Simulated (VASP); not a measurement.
# CdS (P6_3mc) in VASP: single point with PBE

Aim: the single point of CdS with PBE.

All numbers are computed with VASP 6.6.1; they aren't measurements. Logs are shortened: lines on timing, memory, paths and dates and some standing lists are left out, and cuts for length are marked.

## (1) The cell of the first run

Symmetry: P6_3mc, No. 186, hexagonal system. Conventional cell: a = 4.197 Å, b = 4.197 Å, c = 6.829 Å, α = 90.00°, β = 90.00°, γ = 120.00°. Within 3.4 Å of Cd (site symmetry 3m) lie 4 S at 2.57 Å. Within 3.4 Å of S (site symmetry 3m) lie 4 Cd at 2.57 Å.

## (2) Single point, PBE

INCAR

```
ALGO = Normal
EDIFF = 1E-6
ENCUT = 500
GGA = PE
GGA_COMPAT = False
ISIF = 2
ISMEAR = 0
LASPH = True
LCHARG = False
LREAL = False
LWAVE = False
NBANDS = 26
NELM = 120
PREC = Accurate
SIGMA = 0.01
```

KPOINTS

```
k-points
0
Gamma
  6 6 2
```

POSCAR

```
CdS
1.0
    4.1965609777      0.0000000000      0.0000000000
   -2.0982804889      3.6343284152      0.0000000000
    0.0000000000      0.0000000000      6.8288414437
Cd S
2 2
Direct
    0.3333333333      0.6666666667     -0.0007921946
    0.6666666667      0.3333333333      0.4992078054
    0.3333333333      0.6666666667      0.3757921946
    0.6666666667      0.3333333333      0.8757921946
```

Potentials or basis: VASP PAW PBE potentials, release 64 (Cd, S).

On the command line:

```sh
$ cat potpaw_PBE.64/Cd/POTCAR potpaw_PBE.64/S/POTCAR > POTCAR
$ mpirun -np 1 vasp_std > vasp.out
```

OUTCAR:

```text
EDIFF = 1E-6
   ENCUT = 500
   GGA = PE
   ISIF = 2
   ISMEAR = 0
   LASPH = True
   LREAL = False
   NELM = 120
   PREC = Accurate

 ion  position               nearest neighbor table
   1  0.333  0.667  0.999-   4 2.57   4 2.57   4 2.57   3 2.57
   2  0.667  0.333  0.499-   3 2.57   3 2.57   3 2.57   4 2.57
   3  0.333  0.667  0.376-   2 2.57   2 2.57   2 2.57   1 2.57
   4  0.667  0.333  0.876-   1 2.57   1 2.57   1 2.57   2 2.57

  LATTYP: Found a hexagonal cell.
 ALAT       =     4.1965609777
 C/A-ratio  =     1.6272470435

  Lattice vectors:

 A1 = (   4.1965609777,   0.0000000000,   0.0000000000)
 A2 = (  -2.0982804889,   3.6343284152,   0.0000000000)
 A3 = (   0.0000000000,   0.0000000000,   6.8288414437)

Analysis of symmetry for initial positions (statically):
=====================================================================
 Subroutine PRICEL returns:
 Original cell was already a primitive cell.

 Routine SETGRP: Setting up the symmetry group for a
 hexagonal supercell.

 Subroutine GETGRP returns: Found 12 space group operations
 (whereof  6 operations were pure point group operations)
 out of a pool of 24 trial point group operations.

The static configuration has the point symmetry C_3v.
 The point group associated with its full space group is C_6v.

Analysis of symmetry for dynamics (positions and initial velocities):
=====================================================================
 Subroutine PRICEL returns:
 Original cell was already a primitive cell.

 Routine SETGRP: Setting up the symmetry group for a
 hexagonal supercell.

 Subroutine GETGRP returns: Found 12 space group operations
 (whereof  6 operations were pure point group operations)
 out of a pool of 24 trial point group operations.

The dynamic configuration has the point symmetry C_3v.
 The point group associated with its full space group is C_6v.

 Subroutine INISYM returns: Found 12 space group operations
 (whereof  6 operations are pure point group operations),
 and found     1 'primitive' translations

----------------------------------------------------------------------------------------

                                     Primitive cell

  volume of cell :     104.1513
[... 77 lines left out ...]
   LNONCOLLINEAR =      F non collinear calculations
   LSORBIT =      F    spin-orbit coupling
   LASPH  =      T    aspherical Exc in radial PAW
   ENCUT  =  500.0 eV  36.75 Ry    6.06 a.u.   7.65  7.65 12.45*2*pi/ulx,y,z
   NELM   =    120;   NELMIN=  2; NELMDL= -5     # of ELM steps
   EDIFF  = 0.1E-05   stopping-criterion for ELM
   LREAL  =      F    real-space projection
   EDIFFG = 0.1E-04   stopping-criterion for IOM
   NSW    =      0    number of steps for IOM
   IBRION =     -1    ionic relax: 0-MD 1-quasi-New 2-CG
   NFREE  =      0    steps in history (QN), initial steepest desc. (CG)
   ISIF   =      2    stress and relaxation
   ISYM   =      2    0-nonsym 1-usesym 2-fastsym
   POTIM  = 0.5000    time-step for ionic-motion
   TEBEG  =    0.0;   TEEND  =   0.0 temperature during run
   PSTRESS=    0.0 pullay stress
   NELECT =      36.0000    total number of electrons
   NUPDOWN=      -1.0000    fix difference up-down
   EMIN   =  10.00;   EMAX   =-10.00  energy-range for DOS
   EFERMI =   0.00;   METHOD = LEGACY
   ISMEAR =     0;   SIGMA  =   0.01  broadening in eV -4-tet -1-fermi 0-gaus
   EFERMI_NEDOS =   21; number of points for ismear=-14 and -15
   IALGO  =     38    algorithm
   IMIX   =      4    mixing-type and parameters
     AMIX     =   0.40;   BMIX     =  1.00
     AMIX_MAG =   1.60;   BMIX_MAG =  1.00
  volume/ion in A,a.u.               =      26.04       175.71
  Fermi-wavevector in a.u.,A,eV,Ry     =   1.148914  2.171132 17.959728  1.320003
  Thomas-Fermi vector in A             =   2.285586
   LORBIT       =      0    0 simple, 1 ext, 2 COOP (PROOUT), +10 PAW based schemes
   GGA     = PE    functional components
   LHFCALC =     F    Hartree Fock is set to
   AEXX    =    0.0000 exact exchange contribution
   IVDW    =     0    specifies the selected vdW correction
   LEPSILON=     F    determine dielectric tensor
   LRPA    =     F    only Hartree local field effects (RPA)
 non-spin polarized calculation
 Gauss-broadening in eV      SIGMA  =   0.01
  energy-cutoff  :      500.00
  volume of cell :      104.15
 maximum number of plane-waves:      2662
 NGX is ok and might be reduce to    32

 number of electron      36.0000001 magnetization

 Free energy of the ion-electron system (eV)
  ---------------------------------------------------
  ext. energy  EPLUGINS =         0.00000000
  ---------------------------------------------------
  free energy    TOTEN  =       -12.29581865 eV

  energy without entropy =      -12.29581865  energy(sigma->0) =      -12.29581865

 E-fermi :   0.9889     XC(G=0):  -8.9188

 val. band max:        0.9117022396   @ k =   0.0000   0.0000   0.0000
 cond. band min:       2.0248828129   @ k =   0.0000   0.0000   0.0000
 fundamental gap:      1.1131805734
 Fermi energy:         0.9889372850

 k-point     1 :       0.0000    0.0000    0.0000
  band No.  band energies     occupation
      1     -11.1758      2.00000
      2     -10.7883      2.00000
      3      -6.6369      2.00000
      4      -6.6319      2.00000
      5      -6.6319      2.00000
      6      -6.5576      2.00000
[... 395 lines left out ...]
     25      10.2288      0.00000
     26      10.2288      0.00000

------------------------ aborting loop because EDIFF is reached ----------------------------------------

  FORCE on cell =-STRESS in cart. coord.  units (eV):
  Direction    XX          YY          ZZ          XY          YZ          ZX
  --------------------------------------------------------------------------------------
  -------------------------------------------------------------------------------------
  Total        0.1758129      0.1758129      0.1534340     -0.0000000      0.0000000      0.0000000
  in kB        2.7045602      2.7045602      2.3603011     -0.0000000      0.0000000      0.0000000
  external PRESSURE =       2.5898072 kB  Pullay stress =       0.0000000 kB

 VOLUME and BASIS-vectors are now :
 -----------------------------------------------------------------------------
  energy-cutoff  :      500.00
  volume of cell :      104.15
      direct lattice vectors                 reciprocal lattice vectors
     4.196560978  0.000000000  0.000000000     0.238290354  0.137577000  0.000000000
    -2.098280489  3.634328415  0.000000000     0.000000000  0.275154000  0.000000000
     0.000000000  0.000000000  6.828841444     0.000000000  0.000000000  0.146437724

 POSITION                                       TOTAL-FORCE (eV/Angst)
 -----------------------------------------------------------------------------------
     -0.00000      2.42289      6.82343        -0.000000      0.000000      0.002863
      2.09828      1.21144      3.40901         0.000000     -0.000000      0.002863
     -0.00000      2.42289      2.56623         0.000000     -0.000000     -0.002863
      2.09828      1.21144      5.98065        -0.000000      0.000000     -0.002863
 -----------------------------------------------------------------------------------
    total drift:                               -0.000000      0.000000     -0.000551

  FREE ENERGIE OF THE ION-ELECTRON SYSTEM (eV)
  ---------------------------------------------------
  free  energy   TOTEN  =       -12.2958186545 eV

  energy  without entropy=      -12.2958186545  energy(sigma->0) =      -12.29581865
```

OSZICAR:

```text
N       E                     dE             d eps       ncg     rms          rms(c)
DAV:   1     0.242668276551E+03    0.24267E+03   -0.17183E+04   728   0.123E+03
DAV:   2    -0.806835272097E-01   -0.24275E+03   -0.23507E+03   794   0.316E+02
DAV:   3    -0.132667059677E+02   -0.13186E+02   -0.13103E+02   908   0.729E+01
DAV:   4    -0.133972711733E+02   -0.13057E+00   -0.13046E+00   796   0.710E+00
DAV:   5    -0.133993461016E+02   -0.20749E-02   -0.20748E-02   852   0.901E-01    0.103E+01
DAV:   6    -0.123174120758E+02    0.10819E+01   -0.19610E+00   954   0.138E+01    0.830E+00
DAV:   7    -0.122980061671E+02    0.19406E-01   -0.65580E-01   760   0.430E+00    0.396E+00
DAV:   8    -0.122966966589E+02    0.13095E-02   -0.72080E-02   782   0.262E+00    0.473E-01
DAV:   9    -0.122953503840E+02    0.13463E-02   -0.12681E-02   808   0.134E+00    0.135E-01
DAV:  10    -0.122956587184E+02   -0.30833E-03   -0.11247E-03   792   0.305E-01    0.119E-01
DAV:  11    -0.122958299880E+02   -0.17127E-03   -0.27148E-04   790   0.113E-01    0.789E-02
DAV:  12    -0.122958169491E+02    0.13039E-04   -0.13213E-04   782   0.857E-02    0.137E-02
DAV:  13    -0.122958179343E+02   -0.98520E-06   -0.17707E-05   842   0.261E-02    0.812E-03
DAV:  14    -0.122958186545E+02   -0.72022E-06   -0.19040E-06   638   0.112E-02
   1 F= -.12295819E+02 E0= -.12295819E+02  d E =-.194224E-29
```

stdout:

```text
POSCAR found type information on POSCAR CdS
 POSCAR found :  2 types and       4 ions
 scaLAPACK will be used
 LDA part: xc-table for (Slater+PW92), standard interpolation
 POSCAR, INCAR and KPOINTS ok, starting setup
 FFT: planning ... GRIDC
 FFT: planning ... GRID_SOFT
 FFT: planning ... GRID
 WAVECAR not read
 entering main loop
```

Run time: 41 s. Hardware: 1 thread of Intel Xeon 8481C, shared host; peak memory 0.22 GiB.

What came out:

```
Free energy            : -12.2958 eV
Pressure               : 0.3 GPa
Band gap on the k mesh : 1.11 eV
```

Forces on the atoms (eV/Å):
```
Cd   0.000  0.000  0.003
Cd   0.000  0.000  0.003
S    0.000  0.000 -0.003
S    0.000  0.000 -0.003
```

Caveat: the k points lie up to 0.46 Å⁻¹ apart. PBE gaps usually lie below the measured ones, often by a third to a half.
